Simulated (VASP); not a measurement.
# Al2Ru (I4/mmm) in VASP: notebook

Al2Ru is run at these levels: PBEsol; tasks: single point.

All numbers are computed with VASP 6.6.1; they aren't measurements. Logs are shortened: lines on timing, memory, paths and dates and some standing lists are left out, and cuts for length are marked.

## 1. The cell of the first run

It takes space group I4/mmm (No. 139, tetragonal). The conventional cell has a = 3.011 Å, b = 3.011 Å, c = 8.107 Å, α = 90.00°, β = 90.00°, γ = 90.00°. Within 3.3 Å of Al (site symmetry 4mm) lie 5 Ru at 2.50 to 2.75 Å and 9 Al at 2.57 to 3.01 Å. Within 3.3 Å of Ru (site symmetry 4/mmm) lie 10 Al at 2.50 to 2.75 Å and 4 Ru at 3.01 Å.

## 2. Single point, PBEsol

Contents of INCAR:

```
PREC = Accurate
ENCUT = 520
EDIFF = 1E-7
ISMEAR = 0
SIGMA = 0.1
LREAL = False
LASPH = True
NELM = 60
ALGO = Fast
ISIF = 2
LWAVE = False
LCHARG = False
GGA = PS
NBANDS = 17
```

Contents of KPOINTS:

```
Automatic mesh
0
Gamma
  18 18 18
```

Contents of POSCAR:

```
Al2Ru
1.0
   -1.5054717209      1.5054717209      4.0537151403
    1.5054717209     -1.5054717209      4.0537151403
    1.5054717209      1.5054717209     -4.0537151403
Al Ru
2 1
Direct
    0.6611652628      0.6611652628      0.0000000000
    0.3388347372      0.3388347372      0.0000000000
    0.0000000000      0.0000000000      0.0000000000
```

Potentials or basis: VASP PAW PBE potentials, release 64 (Al, Ru_pv).

Launch:

```console
$ cat potpaw_PBE.64/Al/POTCAR potpaw_PBE.64/Ru_pv/POTCAR > POTCAR
$ mpirun -np 1 vasp_std > vasp.out
```

OUTCAR:

```text
PREC = Accurate
   ENCUT = 520
   EDIFF = 1E-7
   ISMEAR = 0
   LREAL = False
   LASPH = True
   NELM = 60
   ISIF = 2
   GGA = PS

 ion  position               nearest neighbor table
   1  0.661  0.661  0.000-   3 2.50   3 2.50   3 2.50   3 2.50   2 2.57   2 2.57   2 2.57   2 2.57
                             2 2.61   3 2.75
   2  0.339  0.339  0.000-   3 2.50   3 2.50   3 2.50   3 2.50   1 2.57   1 2.57   1 2.57   1 2.57
                             1 2.61   3 2.75
   3  0.000  0.000  0.000-   1 2.50   1 2.50   1 2.50   2 2.50   1 2.50   2 2.50   2 2.50   2 2.50
                             1 2.75   2 2.75

  LATTYP: Found a body centered tetragonal cell.
 ALAT       =     3.0109434418
 C/A-ratio  =     2.6926544578

  Lattice vectors:

 A1 = (  -1.5054717209,   1.5054717209,   4.0537151403)
 A2 = (   1.5054717209,  -1.5054717209,   4.0537151403)
 A3 = (   1.5054717209,   1.5054717209,  -4.0537151403)

Analysis of symmetry for initial positions (statically):
=====================================================================
 Subroutine PRICEL returns:
 Original cell was already a primitive cell.

 Routine SETGRP: Setting up the symmetry group for a
 body centered tetragonal supercell.

 Subroutine GETGRP returns: Found 16 space group operations
 (whereof 16 operations were pure point group operations)
 out of a pool of 16 trial point group operations.

The static configuration has the point symmetry D_4h.

Analysis of symmetry for dynamics (positions and initial velocities):
=====================================================================
 Subroutine PRICEL returns:
 Original cell was already a primitive cell.

 Routine SETGRP: Setting up the symmetry group for a
 body centered tetragonal supercell.

 Subroutine GETGRP returns: Found 16 space group operations
 (whereof 16 operations were pure point group operations)
 out of a pool of 16 trial point group operations.

The dynamic configuration has the point symmetry D_4h.

 Subroutine INISYM returns: Found 16 space group operations
 (whereof 16 operations are pure point group operations),
 and found     1 'primitive' translations

----------------------------------------------------------------------------------------

                                     Primitive cell

  volume of cell :      36.7501

  direct lattice vectors                    reciprocal lattice vectors
    -1.505471721  1.505471721  4.053715140     0.000000000  0.332121815  0.123343645
     1.505471721 -1.505471721  4.053715140     0.332121815  0.000000000  0.123343645
     1.505471721  1.505471721 -4.053715140     0.332121815  0.332121815  0.000000000

  length of vectors
     4.578809523  4.578809523  4.578809523     0.354285978  0.354285978  0.469691175

  position of ions in fractional coordinates (direct lattice)
     0.661165263  0.661165263  0.000000000
     0.338834737  0.338834737  0.000000000
     0.000000000  0.000000000  0.000000000

  ion indices of the primitive-cell ions
   primitive index   ion index
                 1           1
                 2           2
                 3           3

----------------------------------------------------------------------------------------

 KPOINTS: Automatic mesh

Automatic generation of k-mesh.
 Grid dimensions read from file:
 generate k-points for:   18   18   18

 Generating k-lattice:

  Cartesian coordinates                     Fractional coordinates (reciprocal lattice)
     0.000000000  0.018451212  0.006852425     0.055555556 -0.000000000  0.000000000
     0.018451212  0.000000000  0.006852425    -0.000000000  0.055555556  0.000000000
     0.018451212  0.018451212  0.000000000     0.000000000  0.000000000  0.055555556

  Length of vectors
     0.019682554  0.019682554  0.026093954

  Shift w.r.t. Gamma in fractional coordinates (k-lattice)
     0.000000000  0.000000000  0.000000000

 Subroutine IBZKPT returns following result:
 ===========================================

 Found    480 irreducible k-points:

 Following reciprocal coordinates:
            Coordinates               Weight
  0.000000  0.000000  0.000000      1.000000
  0.055556 -0.000000  0.000000      8.000000
  0.111111 -0.000000  0.000000      8.000000
  0.166667 -0.000000  0.000000      8.000000
  0.222222  0.000000  0.000000      8.000000
  0.277778  0.000000  0.000000      8.000000
[... 16 lines left out ...]
 -0.277778  0.055556 -0.000000     16.000000
 -0.222222  0.055556  0.000000     16.000000
 [... further k-points ...]
   k-points           NKPTS =    480   k-points in BZ     NKDIM =    480   number of bands    NBANDS=     17
   number of dos      NEDOS =    301   number of ions     NIONS =      3
   total plane-waves  NPLWV =  46656
   dimension x,y,z NGX =    36 NGY =   36 NGZ =   36
   dimension x,y,z NGXF=    72 NGYF=   72 NGZF=   72
   ions per type =               2   1
   NGX,Y,Z   is equivalent  to a cutoff of  13.07, 13.07, 13.07 a.u.
   NGXF,Y,Z  is equivalent  to a cutoff of  26.14, 26.14, 26.14 a.u.
 SYSTEM =  unknown system
   PREC   = accura    normal or accurate (medium, high low for compatibility)
   ISTART =      0    job   : 0-new  1-cont  2-samecut
   ICHARG =      2    charge: 1-file 2-atom 10-const
   ISPIN  =      1    spin polarized calculation?
   LNONCOLLINEAR =      F non collinear calculations
   LSORBIT =      F    spin-orbit coupling
   LASPH  =      T    aspherical Exc in radial PAW
   ENCUT  =  520.0 eV  38.22 Ry    6.18 a.u.   8.51  8.51  8.51*2*pi/ulx,y,z
   NELM   =     60;   NELMIN=  2; NELMDL= -5     # of ELM steps
   EDIFF  = 0.1E-06   stopping-criterion for ELM
   LREAL  =      F    real-space projection
   EDIFFG = 0.1E-05   stopping-criterion for IOM
   NSW    =      0    number of steps for IOM
   IBRION =     -1    ionic relax: 0-MD 1-quasi-New 2-CG
   NFREE  =      0    steps in history (QN), initial steepest desc. (CG)
   ISIF   =      2    stress and relaxation
   ISYM   =      2    0-nonsym 1-usesym 2-fastsym
   POTIM  = 0.5000    time-step for ionic-motion
   TEBEG  =    0.0;   TEEND  =   0.0 temperature during run
   PSTRESS=    0.0 pullay stress
   NELECT =      20.0000    total number of electrons
   NUPDOWN=      -1.0000    fix difference up-down
   EMIN   =  10.00;   EMAX   =-10.00  energy-range for DOS
   EFERMI =   0.00;   METHOD = LEGACY
   ISMEAR =     0;   SIGMA  =   0.10  broadening in eV -4-tet -1-fermi 0-gaus
   EFERMI_NEDOS =   21; number of points for ismear=-14 and -15
   IALGO  =     68    algorithm
   IMIX   =      4    mixing-type and parameters
     AMIX     =   0.40;   BMIX     =  1.00
     AMIX_MAG =   1.60;   BMIX_MAG =  1.00
  volume/ion in A,a.u.               =      12.25        82.67
  Fermi-wavevector in a.u.,A,eV,Ry     =   1.336591  2.525792 24.306492  1.786477
  Thomas-Fermi vector in A             =   2.465206
   LORBIT       =      0    0 simple, 1 ext, 2 COOP (PROOUT), +10 PAW based schemes
   GGA     = PS    functional components
   LHFCALC =     F    Hartree Fock is set to
   AEXX    =    0.0000 exact exchange contribution
   IVDW    =     0    specifies the selected vdW correction
   LEPSILON=     F    determine dielectric tensor
   LRPA    =     F    only Hartree local field effects (RPA)
 non-spin polarized calculation
 RMM-DIIS sequential band-by-band and
 Gauss-broadening in eV      SIGMA  =   0.10
  energy-cutoff  :      520.00
  volume of cell :       36.75
 maximum number of plane-waves:      1011
 NGX is ok and might be reduce to    36

 number of electron      20.0000001 magnetization

 Free energy of the ion-electron system (eV)
  ---------------------------------------------------
  ext. energy  EPLUGINS =         0.00000000
  ---------------------------------------------------
  free energy    TOTEN  =       -20.02211799 eV

  energy without entropy =      -20.02117698  energy(sigma->0) =      -20.02164749

 E-fermi :  12.1120     XC(G=0): -12.5621

 val. band max:       12.0851221631   @ k =   0.5000   0.5000   0.1667
 cond. band min:      12.1206347044   @ k =  -0.2778   0.2778   0.0000
 fundamental gap:      0.0355125412
 Fermi energy:        12.1120287761

 k-point     1 :       0.0000    0.0000    0.0000
  band No.  band energies     occupation
      1     -30.5674      2.00000
      2     -30.5674      2.00000
      3     -30.5265      2.00000
      4       0.4000      2.00000
      5       6.0593      2.00000
      6       7.6981      2.00000
[... 9 lines left out ...]
     16      18.9096      0.00000
     17      20.7160      0.00000

 k-point     2 :       0.0556   -0.0000    0.0000
  band No.  band energies     occupation
      1     -30.5736      2.00000
      2     -30.5669      2.00000
      3     -30.5259      2.00000
      4       0.4632      2.00000
      5       6.0933      2.00000
      6       7.7239      2.00000
[... 9 lines left out ...]
     16      19.2087      0.00000
     17      21.1974      0.00000

 k-point     3 :       0.1111   -0.0000    0.0000
  band No.  band energies     occupation
      1     -30.5914      2.00000
      2     -30.5653      2.00000
      3     -30.5242      2.00000
      4       0.6513      2.00000
      5       6.1897      2.00000
      6       7.7949      2.00000
[... 9 lines left out ...]
     16      19.7623      0.00000
     17      22.2334      0.00000

 k-point     4 :       0.1667   -0.0000    0.0000
  band No.  band energies     occupation
      1     -30.6185      2.00000
      2     -30.5629      2.00000
      3     -30.5216      2.00000
      4       0.9599      2.00000
      5       6.3298      2.00000
      6       7.8797      2.00000
[... 9 lines left out ...]
     16      20.5027      0.00000
     17      23.3597      0.00000

 k-point     5 :       0.2222    0.0000    0.0000
  band No.  band energies     occupation
      1     -30.6516      2.00000
      2     -30.5600      2.00000
      3     -30.5183      2.00000
      4       1.3816      2.00000
      5       6.4738      2.00000
      6       7.8207      2.00000
[... 9 lines left out ...]
     16      21.3869      0.00000
     17      25.0653      0.00000

 k-point     6 :       0.2778    0.0000    0.0000
  band No.  band energies     occupation
      1     -30.6867      2.00000
      2     -30.5569      2.00000
      3     -30.5149      2.00000
      4       1.9056      2.00000
      5       6.5399      2.00000
      6       7.5601      2.00000
[... 9 lines left out ...]
     16      22.3590      0.00000
     17      23.0622      0.00000

 k-point     7 :       0.3333   -0.0000    0.0000
  band No.  band energies     occupation
      1     -30.7195      2.00000
      2     -30.5540      2.00000
      3     -30.5116      2.00000
      4       2.5171      2.00000
      5       6.4093      2.00000
      6       7.3648      2.00000
[... 9 lines left out ...]
     16      22.8947      0.00000
     17      23.1238      0.00000

 k-point     8 :       0.3889   -0.0000    0.0000
  band No.  band energies     occupation
      1     -30.7461      2.00000
      2     -30.5516      2.00000
      3     -30.5090      2.00000
      4       3.1931      2.00000
      5       6.0553      2.00000
      6       7.2021      2.00000
[... 9 lines left out ...]
     16      22.3137      0.00000
     17      23.0971      0.00000
[... 203 lines left out ...]
      1     -30.7687      2.00000
      2     -30.5555      2.00000
      3     -30.5060      2.00000
      4       4.3844      2.00000
      5       5.1531      2.00000
      6       7.0521      2.00000
[... 9 lines left out ...]
     16      22.3438      0.00000
     17      23.0262      0.00000

 k-point    20 :      -0.4444    0.0556   -0.0000
  band No.  band energies     occupation
      1     -30.7627      2.00000
      2     -30.5560      2.00000
      3     -30.5066      2.00000
      4       3.8711      2.00000
      5       5.5723      2.00000
      6       7.2000      2.00000
[... 9 lines left out ...]
     16      22.2432      0.00000
     17      23.2750      0.00000

 k-point    21 :      -0.3889    0.0556    0.0000
  band No.  band energies     occupation
      1     -30.7454      2.00000
      2     -30.5576      2.00000
      3     -30.5082      2.00000
      4       3.1697      2.00000
      5       6.0919      2.00000
      6       7.3818      2.00000
[... 9 lines left out ...]
     16      22.3265      0.00000
     17      22.7973      0.00000

 k-point    22 :      -0.3333    0.0556   -0.0000
  band No.  band energies     occupation
      1     -30.7188      2.00000
      2     -30.5600      2.00000
      3     -30.5108      2.00000
      4       2.4972      2.00000
      5       6.5062      2.00000
      6       7.4637      2.00000
[... 9 lines left out ...]
     16      22.2094      0.00000
     17      22.5916      0.00000

 k-point    23 :      -0.2778    0.0556   -0.0000
  band No.  band energies     occupation
      1     -30.6860      2.00000
      2     -30.5630      2.00000
      3     -30.5141      2.00000
      4       1.8950      2.00000
      5       6.7093      2.00000
      6       7.5642      2.00000
[... 9 lines left out ...]
     16      21.6429      0.00000
     17      22.9974      0.00000

 k-point    24 :      -0.2222    0.0556    0.0000
  band No.  band energies     occupation
      1     -30.6510      2.00000
      2     -30.5661      2.00000
      3     -30.5175      2.00000
      4       1.3835      2.00000
      5       6.6360      2.00000
      6       7.8596      2.00000
[... 9 lines left out ...]
     16      20.9740      0.00000
     17      23.6249      0.00000

 [... further k-points ...]
[... 5 lines left out ...]
  --------------------------------------------------------------------------------------
  -------------------------------------------------------------------------------------
  Total        5.7756487      5.7756487      5.7849531      0.0000000      0.0000000      0.0000000
  in kB      251.7983806    251.7983806    252.2040199      0.0000000      0.0000000      0.0000000
  external PRESSURE =     251.9335937 kB  Pullay stress =       0.0000000 kB

 VOLUME and BASIS-vectors are now :
 -----------------------------------------------------------------------------
  energy-cutoff  :      520.00
  volume of cell :       36.75
      direct lattice vectors                 reciprocal lattice vectors
    -1.505471721  1.505471721  4.053715140     0.000000000  0.332121815  0.123343645
     1.505471721 -1.505471721  4.053715140     0.332121815  0.000000000  0.123343645
     1.505471721  1.505471721 -4.053715140     0.332121815  0.332121815  0.000000000

 POSITION                                       TOTAL-FORCE (eV/Angst)
 -----------------------------------------------------------------------------------
      0.00000      0.00000      5.36035         0.000000      0.000000     -0.000901
      0.00000      0.00000      2.74708        -0.000000     -0.000000      0.000901
      0.00000      0.00000      0.00000         0.000000      0.000000     -0.000000
 -----------------------------------------------------------------------------------
    total drift:                               -0.000000      0.000000      0.000000

  FREE ENERGIE OF THE ION-ELECTRON SYSTEM (eV)
  ---------------------------------------------------
  free  energy   TOTEN  =       -20.0221179944 eV

  energy  without entropy=      -20.0211769783  energy(sigma->0) =      -20.02164749
```

Wall time 18 min (1 thread of Intel Xeon 8259CL, shared host); peak memory 0.44 GiB.

Results:

- Free energy: -20.0221 eV
- Pressure: 25.2 GPa
- Band gap on the k mesh: zero (bands 10 and 11 overlap by 0.17 eV)

Levels at points of the mesh, in eV from the Fermi level:
| k point | band 7 | band 8 | band 9 | band 10 | band 11 | band 12 | band 13 | band 14 |
| --- | --- | --- | --- | --- | --- | --- | --- | --- |
| (0.00, 0.00, 0.00) | -2.25 | -2.25 | -1.95 | -1.02 | 2.89 | 4.38 | 6.65 | 6.65 |
| (0.50, 0.00, 0.00) | -3.38 | -2.91 | -2.86 | -1.62 | 0.79 | 3.63 | 5.33 | 7.34 |
| (0.50, 0.50, 0.00) | -3.84 | -3.52 | -1.23 | -0.29 | 0.44 | 2.17 | 2.28 | 4.97 |
| (0.50, 0.50, 0.50) | -3.07 | -1.75 | -1.75 | -0.98 | 3.40 | 3.40 | 6.34 | 7.11 |

Caveat: the cell stands under pressure; the PAW data sets were made with another functional, which shifts forces and pressure a little.

## 3. Single point, PBEsol

This run uses another cell than the first one, of 12.89 Å³/atom.

Contents of INCAR:

```
PREC = Accurate ; ENCUT = 520
EDIFF = 1E-6 ; ISMEAR = 0
SIGMA = 0.1 ; LREAL = F
LASPH = T ; NELM = 100
ALGO = Fast ; ISIF = 2
LWAVE = F ; LCHARG = F
GGA = PS ; NBANDS = 17
```

KPOINTS is that of step 2.

Contents of POSCAR:

```
Al2Ru
1.0
   -1.5311680001      1.5311680001      4.1250792708
    1.5311680001     -1.5311680001      4.1250792708
    1.5311680001      1.5311680001     -4.1250792708
Al Ru
2 1
Direct
    0.6602578402      0.6602578402      0.0000000000
    0.3397421598      0.3397421598      0.0000000000
    0.0000000000      0.0000000000      0.0000000000
```

Potentials or basis: VASP PAW PBE potentials, release 64 (Al, Ru_pv).

Launch:

```console
$ cat potpaw_PBE.64/Al/POTCAR potpaw_PBE.64/Ru_pv/POTCAR > POTCAR
$ mpirun -np 1 vasp_std > vasp.out
```

It took 16 min on 1 thread of Intel Xeon 8259CL, shared host; peak memory 0.45 GiB.

It converged, with:

- Free energy: -20.2444 eV
- Pressure: 12.1 GPa
- Band gap on the k mesh: zero (bands 10 and 11 overlap by 0.17 eV)

Forces in eV/Å, atoms in the order of the input:
```
Al   0.000  0.000  0.002
Al   0.000  0.000 -0.002
Ru   0.000  0.000  0.000
```

Levels at points of the mesh, in eV from the Fermi level:
```tsv
k point	band 6	band 7	band 8	band 9	band 10	band 11	band 12	band 13	band 14	band 15
(0.00, 0.00, 0.00)	-4.14	-2.14	-2.14	-1.95	-1.00	2.67	4.51	6.39	6.39	6.53
(0.50, 0.00, 0.00)	-4.88	-3.17	-2.84	-2.72	-1.54	0.68	3.36	5.25	7.17	8.75
(0.50, 0.50, 0.00)	-3.68	-3.67	-3.33	-1.26	-0.33	0.35	2.06	2.10	4.88	5.88
(0.50, 0.50, 0.50)	-4.32	-2.86	-1.66	-1.66	-0.97	3.26	3.26	6.32	6.84	8.95
```

Caveat: the cell stands under pressure; the PAW data sets were made with another functional, which shifts forces and pressure a little.

(Continued in part 2 of 2.)

The gap in the log of VASP goes by the Fermi energy; the results here count the filled bands.